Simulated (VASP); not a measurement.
# C (R-3m) in VASP: notebook

The runs below take C through single point, relaxation of the atoms, with LDA.

Program: VASP 6.6.1. These are calculated values, not measurements. Logs are shortened: lines on timing, memory, paths and dates and some standing lists are left out, and cuts for length are marked.

## Step 1: The cell of the first run

It takes space group R-3m (No. 166, trigonal). Conventional cell: a = 2.496 Å, b = 2.496 Å, c = 6.239 Å, α = 90.00°, β = 90.00°, γ = 120.00°. Within 2.0 Å of C (site symmetry 3m) lie 4 C at 1.53 to 1.56 Å.

## Step 2: Single point, LDA (strained cell)

The input, INCAR:

```
SYSTEM = C
  PREC = Accurate
  ENCUT = 600
  EDIFF = 1E-6
  ISMEAR = 0
  SIGMA = 0.02
  LREAL = .False.
  LASPH = .True.
  NELM = 120
  ALGO = Normal
  ISIF = 2
  LWAVE = .False.
  LCHARG = .True.
  LELF = .True.
  LVHAR = .True.
  NBANDS = 11
  GGA_COMPAT = .False.
```

The input, KPOINTS:

```
regular mesh
0
Gamma
  9 9 9
  0 0 0
```

The input, POSCAR:

```
C
1.0
    0.0241429935      1.7889908964      1.7889908964
    1.7889908964      0.0241429935      1.7889908964
    1.7889908964      1.7889908964      0.0241429935
C
2
Direct
    0.0001080990      0.0001080990      0.0001080990
    0.2498919010      0.2498919010      0.2498919010
```

Potentials or basis: VASP PAW LDA potentials, release 64 (C).

Run with:

```
$ cat potpaw_LDA.64/C/POTCAR > POTCAR
$ mpirun -np 1 vasp_std > vasp.out
```

OUTCAR:

```text
SYSTEM = C
   PREC = Accurate
   ENCUT = 600
   EDIFF = 1E-6
   ISMEAR = 0
   LREAL = .False.
   LASPH = .True.
   NELM = 120
   ISIF = 2

 ion  position               nearest neighbor table
   1  0.000  0.000  0.000-   2 1.53   2 1.53   2 1.53   2 1.56
   2  0.250  0.250  0.250-   1 1.53   1 1.53   1 1.53   1 1.56

  LATTYP: Found a trigonal (rhomboedric) cell.
 ALAT       =     2.5301303798
 COS(alpha) =     0.5134485583

  Lattice vectors:

 A1 = (   0.0241429935,   1.7889908964,   1.7889908964)
 A2 = (   1.7889908964,   0.0241429935,   1.7889908964)
 A3 = (   1.7889908964,   1.7889908964,   0.0241429935)

Analysis of symmetry for initial positions (statically):
=====================================================================
 Subroutine PRICEL returns:
 Original cell was already a primitive cell.

 Routine SETGRP: Setting up the symmetry group for a
 trigonal (rhombohedral) supercell.

 Subroutine GETGRP returns: Found 12 space group operations
 (whereof  6 operations were pure point group operations)
 out of a pool of 12 trial point group operations.

The static configuration has the point symmetry C_3v.
 The point group associated with its full space group is D_3d.

Analysis of symmetry for dynamics (positions and initial velocities):
=====================================================================
 Subroutine PRICEL returns:
 Original cell was already a primitive cell.

 Routine SETGRP: Setting up the symmetry group for a
 trigonal (rhombohedral) supercell.

 Subroutine GETGRP returns: Found 12 space group operations
 (whereof  6 operations were pure point group operations)
 out of a pool of 12 trial point group operations.

The dynamic configuration has the point symmetry C_3v.
 The point group associated with its full space group is D_3d.

 Subroutine INISYM returns: Found 12 space group operations
 (whereof  6 operations are pure point group operations),
 and found     1 'primitive' translations

----------------------------------------------------------------------------------------

                                     Primitive cell

  volume of cell :      11.2195

  direct lattice vectors                    reciprocal lattice vectors
     0.024142994  1.788990896  1.788990896    -0.285209402  0.281411664  0.281411664
     1.788990896  0.024142994  1.788990896     0.281411664 -0.285209402  0.281411664
     1.788990896  1.788990896  0.024142994     0.281411664  0.281411664 -0.285209402

  length of vectors
[... 90 lines left out ...]
   POTIM  = 0.5000    time-step for ionic-motion
   TEBEG  =    0.0;   TEEND  =   0.0 temperature during run
   PSTRESS=    0.0 pullay stress
   NELECT =       8.0000    total number of electrons
   NUPDOWN=      -1.0000    fix difference up-down
   EMIN   =  10.00;   EMAX   =-10.00  energy-range for DOS
   EFERMI =   0.00;   METHOD = LEGACY
   ISMEAR =     0;   SIGMA  =   0.02  broadening in eV -4-tet -1-fermi 0-gaus
   EFERMI_NEDOS =   21; number of points for ismear=-14 and -15
   IALGO  =     38    algorithm
   IMIX   =      4    mixing-type and parameters
     AMIX     =   0.40;   BMIX     =  1.00
     AMIX_MAG =   1.60;   BMIX_MAG =  1.00
  volume/ion in A,a.u.               =       5.61        37.86
  Fermi-wavevector in a.u.,A,eV,Ry     =   1.462560  2.763838 29.103978  2.139082
  Thomas-Fermi vector in A             =   2.578759
   LORBIT       =      0    0 simple, 1 ext, 2 COOP (PROOUT), +10 PAW based schemes
   GGA     = CA    functional components
   LHFCALC =     F    Hartree Fock is set to
   AEXX    =    0.0000 exact exchange contribution
   IVDW    =     0    specifies the selected vdW correction
   LEPSILON=     F    determine dielectric tensor
   LRPA    =     F    only Hartree local field effects (RPA)
 non-spin polarized calculation
 Gauss-broadening in eV      SIGMA  =   0.02
  energy-cutoff  :      600.00
  volume of cell :       11.22
 maximum number of plane-waves:       381
   NGX = 11   NGY = 11   NGZ = 11

 number of electron       7.9999999 magnetization

 Free energy of the ion-electron system (eV)
  ---------------------------------------------------
  ext. energy  EPLUGINS =         0.00000000
  ---------------------------------------------------
  free energy    TOTEN  =       -20.23745932 eV

  energy without entropy =      -20.23745932  energy(sigma->0) =      -20.23745932

 E-fermi :  10.1572     XC(G=0): -13.5528

 val. band max:        9.9021709143   @ k =   0.0000   0.0000   0.0000
 cond. band min:      14.0224092670   @ k =   0.3333   0.3333   0.0000
 fundamental gap:      4.1202383526
 Fermi energy:        10.1571817056

 k-point     1 :       0.0000    0.0000    0.0000
  band No.  band energies     occupation
      1     -11.5829      2.00000
      2       9.8422      2.00000
      3       9.9022      2.00000
      4       9.9022      2.00000
      5      15.0389      0.00000
      6      15.6561      0.00000
      7      15.6561      0.00000
      8      23.7264      0.00000
      9      29.0437      0.00000
     10      36.6467      0.00000
     11      36.6467      0.00000
[... 309 lines left out ...]
 k-point    24 :       0.4444    0.4444    0.0000
  band No.  band energies     occupation
      1      -4.5382      2.00000
      2      -0.9642      2.00000
      3       3.5036      2.00000
      4       3.7799      2.00000
      5      14.1453      0.00000
      6      15.3568      0.00000
      7      26.2808      0.00000
      8      26.2888      0.00000
      9      32.5891      0.00000
     10      33.2568      0.00000
     11      42.6163      0.00000

 [... further k-points ...]

------------------------ aborting loop because EDIFF is reached ----------------------------------------

  FORCE on cell =-STRESS in cart. coord.  units (eV):
  Direction    XX          YY          ZZ          XY          YZ          ZX
  --------------------------------------------------------------------------------------
  -------------------------------------------------------------------------------------
  Total       -0.5190480     -0.5190480     -0.5190480     -0.5371610     -0.5371610     -0.5371610
  in kB      -74.1216026    -74.1216026    -74.1216026    -76.7081843    -76.7081843    -76.7081843
  external PRESSURE =     -74.1216026 kB  Pullay stress =       0.0000000 kB

 VOLUME and BASIS-vectors are now :
 -----------------------------------------------------------------------------
  energy-cutoff  :      600.00
  volume of cell :       11.22
      direct lattice vectors                 reciprocal lattice vectors
     0.024142994  1.788990896  1.788990896    -0.285209402  0.281411664  0.281411664
     1.788990896  0.024142994  1.788990896     0.281411664 -0.285209402  0.281411664
     1.788990896  1.788990896  0.024142994     0.281411664  0.281411664 -0.285209402

 POSITION                                       TOTAL-FORCE (eV/Angst)
 -----------------------------------------------------------------------------------
      0.00039      0.00039      0.00039         0.004355      0.004355      0.004355
      0.90014      0.90014      0.90014        -0.004355     -0.004355     -0.004355
 -----------------------------------------------------------------------------------
    total drift:                               -0.000000     -0.000000     -0.000000

  FREE ENERGIE OF THE ION-ELECTRON SYSTEM (eV)
  ---------------------------------------------------
  free  energy   TOTEN  =       -20.2374593150 eV

  energy  without entropy=      -20.2374593150  energy(sigma->0) =      -20.23745932
```

stdout:

```text
POSCAR found type information on POSCAR C
 POSCAR found :  1 types and       2 ions
 scaLAPACK will be used
 LDA part: xc-table for (Slater(with rela. corr.)+CA(PZ))
 , standard interpolation
 POSCAR, INCAR and KPOINTS ok, starting setup
 FFT: planning ... GRIDC
 FFT: planning ... GRID_SOFT
 FFT: planning ... GRID
 WAVECAR not read
 entering main loop
```

Run time: 11 s. Hardware: 1 thread of Intel Xeon 8481C, shared host; peak memory 0.12 GiB.

What came out:

```
Free energy            : -20.2375 eV
Pressure               : -7.4 GPa
Largest force          : 0.008 eV/Å
Band gap on the k mesh : 4.12 eV (least direct gap 5.14 eV)
```

Forces on the atoms (eV/Å):
```
C    0.004  0.004  0.004
C   -0.004 -0.004 -0.004
```

Stress tensor (GPa, compression positive):
```
-7.41 -7.67 -7.67
-7.67 -7.41 -7.67
-7.67 -7.67 -7.41
```

Levels at points of the mesh, in eV from the valence-band top:
```
           k point  band 1  band 2  band 3  band 4  band 5  band 6  band 7  band 8  band 9
(0.00, 0.00, 0.00)  -21.49   -0.06    0.00    0.00    5.14    5.75    5.75   13.82   19.14
```

Caveat: the cell differs from its parent crystal (strained cell); the cell stands under tension. A k mesh can miss the band edges.

## Step 3: Relaxation of the atoms, LDA (strained cell)

The input, INCAR:

```
SYSTEM = C
  PREC = Accurate
  ENCUT = 520
  EDIFF = 1E-7
  ISMEAR = 0
  SIGMA = 0.02
  LREAL = .False.
  LASPH = .True.
  NELM = 120
  ALGO = Normal
  ISIF = 2
  LWAVE = .False.
  LCHARG = .False.
  IBRION = 2
  NSW = 60
  EDIFFG = -0.002
  GGA_COMPAT = .False.
  NELMIN = 4
```

KPOINTS is that of step 2.

The input, POSCAR:

```
C
1.0
    0.0294291241      1.7863478312      1.7863478312
    1.7863478312      0.0294291241      1.7863478312
    1.7863478312      1.7863478312      0.0294291241
C
2
Direct
    0.0000000000      0.0000000000      0.0000000000
    0.2500000000      0.2500000000      0.2500000000
```

Potentials or basis: VASP PAW LDA potentials, release 64 (C).

Run with:

```
$ cat potpaw_LDA.64/C/POTCAR > POTCAR
$ mpirun -np 1 vasp_std > vasp.out
```

Run time: 13 s. Hardware: 1 thread of Intel Xeon 8481C, shared host; peak memory 0.11 GiB.

It converged, with:

| Property | Result |
| --- | --- |
| Free energy | -20.2283 eV |
| Energy gained by relaxing | 0.0 meV/atom |
| Ionic steps | 3 |
| Pressure after relaxing | -2.5 GPa |
| Band gap on the k mesh | 4.13 eV (least direct gap 5.06 eV) |

Stress tensor (GPa, compression positive):
```
-2.52 -9.55 -9.55
-9.55 -2.52 -9.55
-9.55 -9.55 -2.52
```

Final structure:
```yaml
crystal:
  lattice:
    - [0.02943, 1.78635, 1.78635]
    - [1.78635, 0.02943, 1.78635]
    - [1.78635, 1.78635, 0.02943]
  atoms:
    - { symbol: C, position: [0.00017, 0.00017, 0.00017] }
    - { symbol: C, position: [0.24983, 0.24983, 0.24983] }
```

Levels at points of the mesh, in eV from the valence-band top:
| k point | band 2 | band 3 | band 4 | band 5 | band 6 | band 7 |
| --- | --- | --- | --- | --- | --- | --- |
| (0.00, 0.00, 0.00) | -0.09 | 0.00 | 0.00 | 5.06 | 5.81 | 5.81 |

Caveat: the cell differs from its parent crystal (strained cell).

## Step 4: Single point, LDA (strained cell)

The input, INCAR:

```
SYSTEM = C
PREC     = Accurate       ! precision mode
ENCUT    = 600            ! plane-wave cutoff, eV
EDIFF    = 1E-6           ! SCF threshold, eV
ISMEAR   = 0              ! smearing method
SIGMA    = 0.02           ! smearing width, eV
LREAL    = .FALSE.        ! projectors in reciprocal space
LASPH    = .TRUE.         ! aspherical terms in the spheres
NELM     = 120            ! most SCF steps
ALGO     = Normal         ! electronic algorithm
ISIF     = 2              ! what is computed and relaxed
LWAVE    = .FALSE.        ! write WAVECAR
LCHARG   = .FALSE.        ! write CHGCAR
GGA      = CA             ! functional
NBANDS   = 11             ! bands
GGA_COMPAT= .FALSE.
```

The input, KPOINTS:

```
regular mesh
0
G
  9 9 9
  0 0 0
```

The input, POSCAR:

```
C
1.0
    0.0248083499      1.7886582182      1.7886582182
    1.7886582182      0.0248083499      1.7886582182
    1.7886582182      1.7886582182      0.0248083499
C
2
Direct
    0.0001080990      0.0001080990      0.0001080990
    0.2498919010      0.2498919010      0.2498919010
```

Run with:

```
$ cat potpaw_LDA.64/C/POTCAR > POTCAR
$ mpirun -np 1 vasp_std > vasp.out
```

Wall time 8 s (1 thread of Intel Xeon 8481C, shared host); peak memory 0.12 GiB.

Results (log left out):

- Free energy: -20.2374 eV
- Pressure: -6.9 GPa
- Largest force: 0.010 eV/Å
- Band gap on the k mesh: 4.12 eV (least direct gap 5.13 eV)

Forces on the atoms (eV/Å):
```
C    0.006  0.006  0.006
C   -0.006 -0.006 -0.006
```

Stress tensor (GPa, compression positive):
```
-6.90 -7.90 -7.90
-7.90 -6.90 -7.90
-7.90 -7.90 -6.90
```

Levels at points of the mesh, in eV from the valence-band top:
```csv
k point,band 1,band 2,band 3,band 4,band 5,band 6,band 7,band 8,band 9
"(0.00, 0.00, 0.00)",-21.50,-0.06,0.00,0.00,5.13,5.76,5.76,13.85,19.16
```

Caveat: the cell differs from its parent crystal (strained cell); the cell stands under tension. A k mesh can miss the band edges.
